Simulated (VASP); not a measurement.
Runs of VASP 6.6.1 on Y3Ge. Symmetry: I4/mmm, No. 139, tetragonal system. The conventional cell has a = 4.531 Å, b = 4.531 Å, c = 10.394 Å, α = 90.00°, β = 90.00°, γ = 90.00°. Within 4.2 Å of Y (site symmetry 4/mmm) lie 4 Ge at 3.20 Å and 8 Y at 3.45 Å. Within 4.2 Å of Y (site symmetry -4m2) lie 8 Y at 3.20 to 3.45 Å and 4 Ge at 3.45 Å. Ge (site symmetry 4/mmm) has 12 Y at 3.20 to 3.45 Å within 4.2 Å. 

```csv
level,potentials or basis,gap on the mesh (eV),pressure (GPa)
revPBE,"VASP PAW PBE potentials, release 64 (Y_sv, Ge_d)",none,1.0
PBEsol,"VASP PAW PBE potentials, release 64 (Y_sv, Ge_d)",none,-2.8
r2SCAN,"VASP PAW PBE potentials, release 64 (Y_sv, Ge_d)",none,(a)
LDA,"VASP PAW LDA potentials, release 64 (Y_sv, Ge_d)",none,(b)
RPBE,"VASP PAW PBE potentials, release 64 (Y_sv, Ge_d)",none,1.5
```

Alike in all rows: task single point; no spin polarisation; cell as given; k mesh 5 × 5 × 5; cutoff (eV) 520; smearing fermi-dirac 0.05 eV.

**Question.** Fill in the values left out.

**Answer.** (a) -0.4; (b) -4.8.

Caveats: the PAW data sets were made with another functional, which shifts forces and pressure a little (at least some runs); the cell stands under tension (at least some runs).

A k mesh can miss the band edges, and the runs leave out spin-orbit coupling on Ge, Y.

A gap of «none» marks levels without a gap at the run's occupations.

Wall time of the runs with 4 atoms in the input: LDA single point, 48 s; PBEsol single point, 64 s; r2SCAN single point, 6 min; RPBE single point, 6.1 min; revPBE single point, 8.2 min. They ran on one MPI rank of various Intel Xeon processors. Launch command: `mpirun -np 1 vasp_std > vasp.out`. The times give a sense of scale, and aren't a controlled comparison. The hosts were shared with other jobs.
